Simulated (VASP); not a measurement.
# Li4GeN2 (Immm) in VASP: single point with PBE

Aim: the single point of Li4GeN2 with PBE.

All numbers are computed with VASP 6.6.1; they aren't measurements. Logs are shortened: lines on timing, memory, paths and dates and some standing lists are left out, and cuts for length are marked.

### 1 The cell of the first run

It takes space group Immm (No. 71, orthorhombic). Conventional cell: a = 4.533 Å, b = 5.699 Å, c = 10.404 Å, α = 90.00°, β = 90.00°, γ = 90.00°. Li (site symmetry mmm) has 2 Ge at 2.27 Å and 2 Li at 2.85 Å within 3.0 Å. Within 3.5 Å of Li (site symmetry mm2) lie 1 Ge at 2.51 Å and 3 Li at 2.69 to 3.39 Å and 4 N at 3.08 to 3.43 Å. Within 3.1 Å of Li (site symmetry mmm) lie 4 N at 2.34 Å and 4 Li at 2.69 to 2.85 Å. Within 3.0 Å of Ge (site symmetry mmm) lie 4 Li at 2.27 to 2.51 Å and 4 N at 2.91 Å. Within 1.6 Å of N (site symmetry mm2) lie 1 N at 1.20 Å.

The cell was generated, and may not be a known phase.

### 2 Single point, PBE

INCAR reads:

```
PREC     = Accurate       # precision mode
ENCUT    = 750            # plane-wave cutoff, eV
EDIFF    = 1E-6           # SCF threshold, eV
ISMEAR   = 0              # smearing method
SIGMA    = 0.15           # smearing width, eV
LREAL    = False          # projectors in reciprocal space
LASPH    = True           # aspherical terms in the spheres
NELM     = 120            # most SCF steps
ALGO     = Normal         # electronic algorithm
ISIF     = 2              # what is computed and relaxed
LWAVE    = False          # write WAVECAR
LCHARG   = False          # write CHGCAR
GGA      = PE             # functional
NBANDS   = 27             # bands
GGA_COMPAT= False
```

KPOINTS reads:

```
Automatic mesh
0
Gamma
  3 3 3
```

POSCAR reads:

```
Li4GeN2
1.0
   -2.2666517692      2.8496623138      5.2022288583
    2.2666517692     -2.8496623138      5.2022288583
    2.2666517692      2.8496623138     -5.2022288583
Li Ge N
4 1 2
Direct
    0.0000000000      0.5000000000      0.5000000000
    0.7583299252      0.7583299252      0.0000000000
    0.2416700748      0.2416700748      0.0000000000
    0.5000000000      0.5000000000      0.0000000000
    0.0000000000      0.0000000000      0.0000000000
    0.4425458174      0.9425458174      0.5000000000
    0.5574541826      0.0574541826      0.5000000000
```

Potentials or basis: VASP PAW PBE potentials, release 64 (Li_sv, Ge_d, N).

Run with:

```console
$ cat potpaw_PBE.64/Li_sv/POTCAR potpaw_PBE.64/Ge_d/POTCAR potpaw_PBE.64/N/POTCAR > POTCAR
$ mpirun -np 1 vasp_std > vasp.out
```

OUTCAR:

```text
PREC = Accurate
   ENCUT = 750
   EDIFF = 1E-6
   ISMEAR = 0
   LREAL = False
   LASPH = True
   NELM = 120
   ISIF = 2
   GGA = PE

 ion  position               nearest neighbor table
   1  0.000  0.500  0.500-   5 2.27   5 2.27
   2  0.758  0.758  0.000-   5 2.51
   3  0.242  0.242  0.000-   5 2.51
   4  0.500  0.500  0.000-
   5  0.000  0.000  0.000-   1 2.27   1 2.27   3 2.51   2 2.51
   6  0.443  0.943  0.500-   7 1.20
   7  0.557  0.057  0.500-   6 1.20

  LATTYP: Found a body centered orthorhombic cell.
 ALAT       =     4.5333035384
 B/A-ratio  =     1.2572122249
 C/A-ratio  =     2.2951160513

  Lattice vectors:

 A1 = (  -2.2666517692,   2.8496623138,   5.2022288583)
 A2 = (   2.2666517692,  -2.8496623138,   5.2022288583)
 A3 = (   2.2666517692,   2.8496623138,  -5.2022288583)

Analysis of symmetry for initial positions (statically):
=====================================================================
 Subroutine PRICEL returns:
 Original cell was already a primitive cell.

 Routine SETGRP: Setting up the symmetry group for a
 body centered orthorhombic supercell.

 Subroutine GETGRP returns: Found  8 space group operations
 (whereof  8 operations were pure point group operations)
 out of a pool of  8 trial point group operations.

The static configuration has the point symmetry D_2h.

Analysis of symmetry for dynamics (positions and initial velocities):
=====================================================================
 Subroutine PRICEL returns:
 Original cell was already a primitive cell.

 Routine SETGRP: Setting up the symmetry group for a
 body centered orthorhombic supercell.

 Subroutine GETGRP returns: Found  8 space group operations
 (whereof  8 operations were pure point group operations)
 out of a pool of  8 trial point group operations.

The dynamic configuration has the point symmetry D_2h.

 Subroutine INISYM returns: Found  8 space group operations
 (whereof  8 operations are pure point group operations),
 and found     1 'primitive' translations

----------------------------------------------------------------------------------------

                                     Primitive cell

  volume of cell :     134.4088

  direct lattice vectors                    reciprocal lattice vectors
    -2.266651769  2.849662314  5.202228858     0.000000000  0.175459386  0.096112650
     2.266651769 -2.849662314  5.202228858     0.220589685  0.000000000  0.096112650
     2.266651769  2.849662314 -5.202228858     0.220589685  0.175459386  0.000000000

  length of vectors
     6.349918947  6.349918947  6.349918947     0.200059085  0.240618891  0.281861323

  position of ions in fractional coordinates (direct lattice)
     0.000000000  0.500000000  0.500000000
     0.758329925  0.758329925  0.000000000
     0.241670075  0.241670075  0.000000000
     0.500000000  0.500000000  0.000000000
     0.000000000  0.000000000  0.000000000
     0.442545817  0.942545817  0.500000000
     0.557454183  0.057454183  0.500000000

  ion indices of the primitive-cell ions
   primitive index   ion index
                 1           1
                 2           2
                 3           3
                 4           4
                 5           5
                 6           6
                 7           7

----------------------------------------------------------------------------------------

 KPOINTS: Automatic mesh

Automatic generation of k-mesh.
 Grid dimensions read from file:
 generate k-points for:    3    3    3

 Generating k-lattice:

  Cartesian coordinates                     Fractional coordinates (reciprocal lattice)
     0.000000000  0.058486462  0.032037550     0.333333333 -0.000000000  0.000000000
     0.073529895  0.000000000  0.032037550     0.000000000  0.333333333  0.000000000
     0.073529895  0.058486462  0.000000000     0.000000000 -0.000000000  0.333333333

  Length of vectors
     0.066686362  0.080206297  0.093953774

  Shift w.r.t. Gamma in fractional coordinates (k-lattice)
     0.000000000  0.000000000  0.000000000

 Subroutine IBZKPT returns following result:
 ===========================================

 Found      8 irreducible k-points:

 Following reciprocal coordinates:
            Coordinates               Weight
  0.000000  0.000000  0.000000      1.000000
  0.333333  0.000000 -0.000000      4.000000
  0.000000  0.333333  0.000000      4.000000
  0.333333  0.333333 -0.000000      8.000000
 -0.333333  0.333333  0.000000      4.000000
 -0.333333  0.333333  0.333333      2.000000
  0.333333 -0.333333  0.333333      2.000000
 -0.333333 -0.333333  0.333333      2.000000
   k-points           NKPTS =      8   k-points in BZ     NKDIM =      8   number of bands    NBANDS=     27
   number of dos      NEDOS =    301   number of ions     NIONS =      7
   total plane-waves  NPLWV = 216000
   dimension x,y,z NGX =    60 NGY =   60 NGZ =   60
   dimension x,y,z NGXF=   120 NGYF=  120 NGZF=  120
   ions per type =               4   1   2
   NGX,Y,Z   is equivalent  to a cutoff of  15.71, 15.71, 15.71 a.u.
   NGXF,Y,Z  is equivalent  to a cutoff of  31.42, 31.42, 31.42 a.u.
 SYSTEM =  unknown system
   PREC   = accura    normal or accurate (medium, high low for compatibility)
   ISTART =      0    job   : 0-new  1-cont  2-samecut
   ICHARG =      2    charge: 1-file 2-atom 10-const
   ISPIN  =      1    spin polarized calculation?
   LNONCOLLINEAR =      F non collinear calculations
   LSORBIT =      F    spin-orbit coupling
   LASPH  =      T    aspherical Exc in radial PAW
   ENCUT  =  750.0 eV  55.12 Ry    7.42 a.u.  14.18 14.18 14.18*2*pi/ulx,y,z
   NELM   =    120;   NELMIN=  2; NELMDL= -5     # of ELM steps
   EDIFF  = 0.1E-05   stopping-criterion for ELM
   LREAL  =      F    real-space projection
   EDIFFG = 0.1E-04   stopping-criterion for IOM
   NSW    =      0    number of steps for IOM
   IBRION =     -1    ionic relax: 0-MD 1-quasi-New 2-CG
   NFREE  =      0    steps in history (QN), initial steepest desc. (CG)
   ISIF   =      2    stress and relaxation
   ISYM   =      2    0-nonsym 1-usesym 2-fastsym
   POTIM  = 0.5000    time-step for ionic-motion
   TEBEG  =    0.0;   TEEND  =   0.0 temperature during run
   PSTRESS=    0.0 pullay stress
   NELECT =      36.0000    total number of electrons
   NUPDOWN=      -1.0000    fix difference up-down
   EMIN   =  10.00;   EMAX   =-10.00  energy-range for DOS
   EFERMI =   0.00;   METHOD = LEGACY
   ISMEAR =     0;   SIGMA  =   0.15  broadening in eV -4-tet -1-fermi 0-gaus
   EFERMI_NEDOS =   21; number of points for ismear=-14 and -15
   IALGO  =     38    algorithm
   IMIX   =      4    mixing-type and parameters
     AMIX     =   0.40;   BMIX     =  1.00
     AMIX_MAG =   1.60;   BMIX_MAG =  1.00
  volume/ion in A,a.u.               =      19.20       129.58
  Fermi-wavevector in a.u.,A,eV,Ry     =   1.055277  1.994184 15.151576  1.113609
  Thomas-Fermi vector in A             =   2.190469
   LORBIT       =      0    0 simple, 1 ext, 2 COOP (PROOUT), +10 PAW based schemes
   GGA     = PE    functional components
   LHFCALC =     F    Hartree Fock is set to
   AEXX    =    0.0000 exact exchange contribution
   IVDW    =     0    specifies the selected vdW correction
   LEPSILON=     F    determine dielectric tensor
   LRPA    =     F    only Hartree local field effects (RPA)
 non-spin polarized calculation
 Gauss-broadening in eV      SIGMA  =   0.15
  energy-cutoff  :      750.00
  volume of cell :      134.41
 maximum number of plane-waves:      6285
 NGX is ok and might be reduce to    60

 number of electron      36.0000000 magnetization

 Free energy of the ion-electron system (eV)
  ---------------------------------------------------
  ext. energy  EPLUGINS =         0.00000000
  ---------------------------------------------------
  free energy    TOTEN  =       -26.59433410 eV

  energy without entropy =      -26.57080568  energy(sigma->0) =      -26.58256989

 E-fermi :   1.6948     XC(G=0):  -7.6047

 val. band max:        1.6596749526   @ k =  -0.3333  -0.3333   0.3333
 cond. band min:       1.8177943099   @ k =   0.0000   0.0000   0.0000
 fundamental gap:      0.1581193573
 Fermi energy:         1.6947622031

 k-point     1 :       0.0000    0.0000    0.0000
  band No.  band energies     occupation
      1     -45.9040      2.00000
      2     -45.7093      2.00000
      3     -45.7084      2.00000
      4     -43.9940      2.00000
      5     -22.5503      2.00000
      6     -22.4789      2.00000
[... 19 lines left out ...]
     26       6.3333      0.00000
     27       7.0660      0.00000

 k-point     2 :       0.3333    0.0000   -0.0000
  band No.  band energies     occupation
      1     -45.9040      2.00000
      2     -45.7092      2.00000
      3     -45.7086      2.00000
      4     -43.9940      2.00000
      5     -22.5462      2.00000
      6     -22.4790      2.00000
[... 19 lines left out ...]
     26       6.3652      0.00000
     27       8.0709      0.00000

 k-point     3 :       0.0000    0.3333    0.0000
  band No.  band energies     occupation
      1     -45.9039      2.00000
      2     -45.7092      2.00000
      3     -45.7086      2.00000
      4     -43.9935      2.00000
      5     -22.5510      2.00000
      6     -22.4789      2.00000
[... 19 lines left out ...]
     26       6.4761      0.00000
     27       7.7832      0.00000

 k-point     4 :       0.3333    0.3333   -0.0000
  band No.  band energies     occupation
      1     -45.9039      2.00000
      2     -45.7092      2.00000
      3     -45.7086      2.00000
      4     -43.9935      2.00000
      5     -22.5470      2.00000
      6     -22.4789      2.00000
[... 19 lines left out ...]
     26       6.6621      0.00000
     27       7.4681      0.00000

 k-point     5 :      -0.3333    0.3333    0.0000
  band No.  band energies     occupation
      1     -45.9039      2.00000
      2     -45.7089      2.00000
      3     -45.7089      2.00000
      4     -43.9935      2.00000
      5     -22.5470      2.00000
      6     -22.4789      2.00000
[... 19 lines left out ...]
     26       7.1681      0.00000
     27       7.4708      0.00000

 k-point     6 :      -0.3333    0.3333    0.3333
  band No.  band energies     occupation
      1     -45.9039      2.00000
      2     -45.7093      2.00000
      3     -45.7084      2.00000
      4     -43.9935      2.00000
      5     -22.5510      2.00000
      6     -22.4789      2.00000
[... 19 lines left out ...]
     26       6.7007      0.00000
     27       6.8476      0.00000

 k-point     7 :       0.3333   -0.3333    0.3333
  band No.  band energies     occupation
      1     -45.9040      2.00000
      2     -45.7093      2.00000
      3     -45.7084      2.00000
      4     -43.9940      2.00000
      5     -22.5462      2.00000
      6     -22.4790      2.00000
[... 19 lines left out ...]
     26       6.9411      0.00000
     27       7.3581      0.00000

 k-point     8 :      -0.3333   -0.3333    0.3333
  band No.  band energies     occupation
      1     -45.9040      2.00000
      2     -45.7096      2.00000
      3     -45.7082      2.00000
      4     -43.9940      2.00000
      5     -22.5502      2.00000
      6     -22.4789      2.00000
[... 19 lines left out ...]
     26       6.7156      0.00000
     27       6.9502      0.00000

------------------------ aborting loop because EDIFF is reached ----------------------------------------

  FORCE on cell =-STRESS in cart. coord.  units (eV):
  Direction    XX          YY          ZZ          XY          YZ          ZX
  --------------------------------------------------------------------------------------
  -------------------------------------------------------------------------------------
  Total        0.1634210      0.4306544      0.6882025     -0.0000000      0.0000000      0.0000000
  in kB        1.9480086      5.1334794      8.2034997     -0.0000000      0.0000000      0.0000000
  external PRESSURE =       5.0949959 kB  Pullay stress =       0.0000000 kB

 VOLUME and BASIS-vectors are now :
 -----------------------------------------------------------------------------
  energy-cutoff  :      750.00
  volume of cell :      134.41
      direct lattice vectors                 reciprocal lattice vectors
    -2.266651769  2.849662314  5.202228858     0.000000000  0.175459386  0.096112650
     2.266651769 -2.849662314  5.202228858     0.220589685  0.000000000  0.096112650
     2.266651769  2.849662314 -5.202228858     0.220589685  0.175459386  0.000000000

 POSITION                                       TOTAL-FORCE (eV/Angst)
 -----------------------------------------------------------------------------------
      2.26665      0.00000      0.00000         0.000000      0.000000      0.000000
      0.00000      0.00000      7.89001         0.000000      0.000000     -0.004924
      0.00000      0.00000      2.51445         0.000000      0.000000      0.004924
      0.00000      0.00000      5.20223         0.000000      0.000000      0.000000
      0.00000      0.00000      0.00000         0.000000      0.000000      0.000000
      2.26665      0.00000      4.60445         0.000000      0.000000     -0.477123
      0.00000      2.84966      0.59778        -0.000000     -0.000000      0.477123
 -----------------------------------------------------------------------------------
    total drift:                                0.000000      0.000000     -0.000000

  FREE ENERGIE OF THE ION-ELECTRON SYSTEM (eV)
  ---------------------------------------------------
  free  energy   TOTEN  =       -26.5943341047 eV

  energy  without entropy=      -26.5708056774  energy(sigma->0) =      -26.58256989
```

Wall time 1.7 min (1 thread of Intel Xeon (Emerald Rapids), shared host); peak memory 0.5 GiB.

What came out:

```
Free energy            : -26.5943 eV
Pressure               : 0.5 GPa
Largest force          : 0.477 eV/Å
Band gap on the k mesh : 0.16 eV (least direct gap 0.19 eV)
```

Forces on the atoms (eV/Å):
```
Li   0.000  0.000  0.000
Li   0.000  0.000 -0.005
Li   0.000  0.000  0.005
Li   0.000  0.000  0.000
Ge   0.000  0.000  0.000
N    0.000  0.000 -0.477
N    0.000  0.000  0.477
```

Caveat: the k points lie up to 0.50 Å⁻¹ apart; the standard files for N, O and F lose accuracy on very short bonds. A k mesh can miss the band edges.
